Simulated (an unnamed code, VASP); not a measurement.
**MnHg in VASP and in the unnamed code**

```
Mn Hg
1.0
     3.14694    0.00000    0.00000
     0.00000    3.14694    0.00000
     0.00000    0.00000    3.14694
Mn Hg
1 1
Direct
  0.50000 0.50000 0.50000
  0.00000 0.00000 0.00000
```

Alike in both runs: functional PBE; k mesh 12 × 12 × 12; occupations gaussian, width 0.1 eV; no spin polarisation.

The unnamed code relaxed the structure, and its values are those at the end. VASP's run is a single point on that final structure, the one shown.

|  | VASP | unnamed code |
| --- | --- | --- |
| version | VASP 6.6.1 | unnamed code |
| potentials or method | VASP PAW PBE potentials, release 64 (Mn_sv, Hg_sv_GW) | scalar-relativistic, plane waves, PAW |
| plane-wave cutoff (eV) | 680 | 420 |
| valence electrons in the cell | 35 | 35 |

|  | VASP | unnamed code | unnamed code less VASP |
| --- | --- | --- | --- |
| gap on the k mesh at the Fermi level (eV) | none | none | - |
| pressure (GPa) | -0.4 | 0.0 | +0.40 |

A gap of «none» marks a metal or a gap that the smearing closes.

Neither program's run includes spin-orbit coupling.

Time and hardware:

|  | VASP | unnamed code |
| --- | --- | --- |
| wall time | not given | 12 s |
| run on | 1 core | 1 thread |
| processor | AMD EPYC 7R13 (Zen 3) | Intel Xeon Platinum 8581C (Emerald Rapids) |
| launch command | `mpirun -np 1 vasp_std > vasp.out` | `dft run input.yaml --threads 1 --pin off --max-ram 2560MiB --backend cpu --events-out ev --progress --plain --runs-dir out` |

Each time is that of a single run on a shared host, so it is rough. The unnamed code's time covers its whole relaxation, of 5 steps. The unnamed code was a development build. These times show the scale of the cost.
